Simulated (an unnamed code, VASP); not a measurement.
## ZnSe: VASP beside the unnamed code

POSCAR

```
ZnSe
1.0
    0.0000000000      2.8250000000      2.8250000000
    2.8250000000      0.0000000000      2.8250000000
    2.8250000000      2.8250000000      0.0000000000
Zn Se
1 1
Direct
    0.0000000000      0.0000000000      0.0000000000
    0.2500000000      0.2500000000      0.2500000000
```

The input INCAR.step1:

```
ALGO = Normal ; EDIFF = 1E-5
EDIFFG = -0.005 ; ENCUT = 550
GGA = PE ; GGA_COMPAT = False
IBRION = 2 ; ISIF = 3
ISMEAR = 0 ; LASPH = True
LCHARG = False ; LREAL = False
LWAVE = True ; NELM = 120
NELMIN = 4 ; NSW = 100
PREC = Accurate ; SIGMA = 0.02
```

The input INCAR.step2:

```
ALGO = Normal ; BPARAM = 11.95
CPARAM = 0.0093 ; EDIFF = 1E-7
EDIFFG = -0.002 ; ENCUT = 550
GGA_COMPAT = False ; IBRION = 2
ISIF = 3 ; ISMEAR = 0
ISTART = 1 ; IVDW_NL = 2
LASPH = True ; LCHARG = False
LMIXTAU = True ; LREAL = False
LUSE_VDW = True ; LWAVE = False
METAGGA = R2SCAN ; NELM = 120
NELMIN = 4 ; NSW = 100
PREC = Accurate ; SIGMA = 0.02
```

KPOINTS

```
k-points
0
Gamma
  8 8 8
```

Input for the unnamed code:

```yaml
crystal:
  lattice:
    - [0.0, 2.825, 2.825]
    - [2.825, 0.0, 2.825]
    - [2.825, 2.825, 0.0]
  atoms:
    - { symbol: Zn, position: [0.0, 0.0, 0.0] }
    - { symbol: Se, position: [0.25, 0.25, 0.25] }
basis:
  ecutwfc: 500
kpoints:
  mp_grid: { grid: [8, 8, 8] }
hamiltonian:
  xc: r2scan
  dispersion: rvv10
  pseudopotentials: { kind: paw, paw: { folder: soft_1 } }
scf:
  occupations: { method: gaussian, width: 0.02 }
output:
  forces: true
  stress: true
  eigenvalues: true
  write_density: true
  write_potential: true
  elf: true
  volumetric_format: npy
relax:
  adjacent_minimum: "off"
  f_tol: 0.002
  max_steps: 80
  cell: { stress_tol: 0.02 }
```

Alike in both runs: task relaxation of cell and atoms; functional r2SCAN; dispersion rVV10; k mesh 8 × 8 × 8; occupations gaussian, width 0.02 eV; no spin polarisation.

|  | VASP | unnamed code |
| --- | --- | --- |
| version | VASP 6.6.1 | unnamed code |
| potentials or method | VASP PAW PBE potentials, release 64 (Zn, Se) | scalar-relativistic, plane waves, PAW |
| plane-wave cutoff (eV) | 550 | 500 |
| valence electrons in the cell | 18 | 28 |

|  | VASP | unnamed code | unnamed code less VASP |
| --- | --- | --- | --- |
| gap on the k mesh at the Fermi level, each at its own relaxed structure (eV) | 1.87 | 1.87 | +0.004 |
| relaxed volume (Å³/atom) | 22.51 | 22.43 | -0.072 |
| relaxed length of the cell vector where the two differ most in proportion (Å) | 3.993 | 3.989 | -0.0043 |

VASP's potentials were made for PBE, not for r2SCAN. VASP's potentials hold 18 valence electrons a cell and the unnamed code's 28, so a difference there can come from the potentials and not from the codes.

Run times:

|  | VASP | unnamed code |
| --- | --- | --- |
| wall time | not given | 9.4 s |
| run on | 1 core | 4 threads |
| processor | Intel Xeon 8259CL | Intel Xeon 6975P-C (Granite Rapids) |
| launch command | `mpirun -np 1 vasp_std > vasp.out` | `dft run input.yaml --threads 4 --pin off --max-ram 12288MiB --backend cpu --events-out ev --progress --plain --runs-dir out` |

Each time is that of a single run on a shared host, so it is rough. The unnamed code's time covers its whole relaxation, of 4 steps. The unnamed code was a development build. These times show the scale of the cost.
